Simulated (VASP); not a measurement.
B4N3, 7 atoms in the cell. The cell holds a slab with vacuum, 7 atoms: a = 2.506 Å, b = 2.506 Å, c = 25.593 Å, α = 90.00°, β = 90.00°, γ = 120.00°. 

* Program: VASP 6.6.1
* Task: single point
* Functional: PBE
* Dispersion: D3(BJ)
* Potentials or basis: VASP PAW PBE potentials, release 64 (B, N)
* Cutoff: 520 eV
* k mesh: 12 × 12 × 1
* Occupations: gaussian, width 0.05 eV
* Spin: collinear spin
* Starting moments: [0.0, 0.0, 0.0, 1.0, 0.0, 0.0, 0.0] μB
* Dipole correction: yes
* Further INCAR settings: ALGO = Normal; EDIFF = 1e-07; NBANDS = 26

Potentials or basis: VASP PAW PBE potentials, release 64 (B, N).

Launch:

```bash
$ cat potpaw_PBE.64/B/POTCAR potpaw_PBE.64/N/POTCAR > POTCAR
$ mpirun -np 1 vasp_std > vasp.out
```

Hardware: 1 thread of Intel(R) Xeon(R) 6975P-C (Granite Rapids) (shared host).

Question: Estimate the wall time of this run.

Answer: Run time: 3.3 min on 1 thread of Intel(R) Xeon(R) 6975P-C (Granite Rapids) (shared host), peak memory 0.38 GiB. Counts: scf iterations 32, k points 19.
